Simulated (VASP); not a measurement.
AgAu, 2 atoms in the cell. It takes space group Cm (No. 8, monoclinic). Conventional cell: a = 5.049 Å, b = 2.915 Å, c = 5.021 Å, α = 90.00°, β = 109.58°, γ = 90.00°. Ag (site symmetry m) has 6 Au at 2.55 to 3.25 Å and 6 Ag at 2.92 Å within 3.4 Å. Au (site symmetry m) has 6 Ag at 2.55 to 3.25 Å and 6 Au at 2.92 Å within 3.4 Å.  This cell differs from its parent crystal: shortest bond scaled by 0.88.

```yaml
Program: VASP 6.6.1
Task: electric field gradients
Functional: r2SCAN
Potentials_or_basis: VASP PAW PBE potentials, release 64 (Ag, Au)
Cutoff: 520 eV
k_mesh: 12 × 12 × 12
Occupations: fermi-dirac, width 0.05 eV
Spin: no spin polarisation
Dipole_correction: no
Further_INCAR_settings: ALGO = Normal; EDIFF = 1e-08; NBANDS = 18
```

Potentials or basis: VASP PAW PBE potentials, release 64 (Ag, Au).

Launch:

```console
$ cat potpaw_PBE.64/Ag/POTCAR potpaw_PBE.64/Au/POTCAR > POTCAR
$ cp INCAR.step1 INCAR
$ mpirun -np 1 vasp_std > vasp.out
$ cp INCAR.step2 INCAR
$ mpirun -np 1 vasp_std > vasp.out
```

Hardware: 1 thread of Intel(R) Xeon(R) Platinum 8488C (Sapphire Rapids) (shared host).

Question: Estimate the wall time of this run.

Answer: Wall time 31 min on 1 thread of Intel(R) Xeon(R) Platinum 8488C (Sapphire Rapids), on a shared host, peak memory 0.52 GiB. Counts: k points 476.
